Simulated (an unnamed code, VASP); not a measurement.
# ZnSe: VASP beside the unnamed code

The input INCAR:

```
ALGO = Normal
EDIFF = 1E-7
ENCUT = 520
GGA = PE
ISIF = 2
ISMEAR = -1
LASPH = T
LCHARG = T
LELF = T
LREAL = F
LVHAR = T
LWAVE = F
NBANDS = 26
NELM = 60
PREC = Accurate
SIGMA = 0.02
```

Contents of KPOINTS:

```
k-points
0
Gamma
  12 12 4
```

File POSCAR:

```
ZnSe
1.0
    4.0745881499      0.0000000000      0.0000000000
   -2.0372940749      3.5286968478      0.0000000000
    0.0000000000      0.0000000000      6.0605114207
Zn Se
2 2
Direct
    0.3333333333      0.6666666667      0.2500000000
    0.6666666667      0.3333333333      0.7500000000
    0.6666666667      0.3333333333      0.2500000000
    0.3333333333      0.6666666667      0.7500000000
```

Input for the unnamed code:

```yaml
crystal:
  lattice:
    - [4.0745881499, 0.0, 0.0]
    - [-2.0372940749, 3.5286968478, 0.0]
    - [0.0, 0.0, 6.0605114207]
  atoms:
    - { symbol: Zn, position: [0.3333333333, 0.6666666667, 0.25] }
    - { symbol: Zn, position: [0.6666666667, 0.3333333333, 0.75] }
    - { symbol: Se, position: [0.6666666667, 0.3333333333, 0.25] }
    - { symbol: Se, position: [0.3333333333, 0.6666666667, 0.75] }
kpoints:
  mp_grid: { grid: [12, 12, 4] }
  band_path:
    path:
      - [0.0, 0.0, 0.0]
      - [0.5, 0.0, 0.0]
      - [0.3333333333, 0.3333333333, 0.0]
      - [0.0, 0.0, 0.5]
      - [0.5, 0.0, 0.5]
      - [0.3333333333, 0.3333333333, 0.5]
    npoints: 1
hamiltonian:
  xc: pbe
scf:
  occupations: { method: fermi_dirac, width: 0.02 }
  n_extra_bands: 5
output:
  forces: true
  stress: true
  eigenvalues: true
```

Change from the starting cell: hydrostatic strain -1.9%.

Alike in both runs: task single point; functional PBE; k mesh 12 × 12 × 4; occupations fermi-dirac, width 0.02 eV; no spin polarisation.

|  | VASP | unnamed code |
| --- | --- | --- |
| version | VASP 6.6.1 | unnamed code |
| potentials or method | VASP PAW PBE potentials, release 64 (Zn, Se) | plane waves, PAW |
| plane-wave cutoff (eV) | 520 | 420 |
| valence electrons in the cell | 36 | 56 |

```tsv
	VASP	unnamed code	unnamed code less VASP
pressure (GPa)	6.4	6.1	-0.30
traceless stress, the component that is largest in VASP (GPa)	-3.19	-2.98	+0.215
```

VASP's potentials hold 36 valence electrons a cell and the unnamed code's 56, so a difference there can come from the potentials and not from the codes.
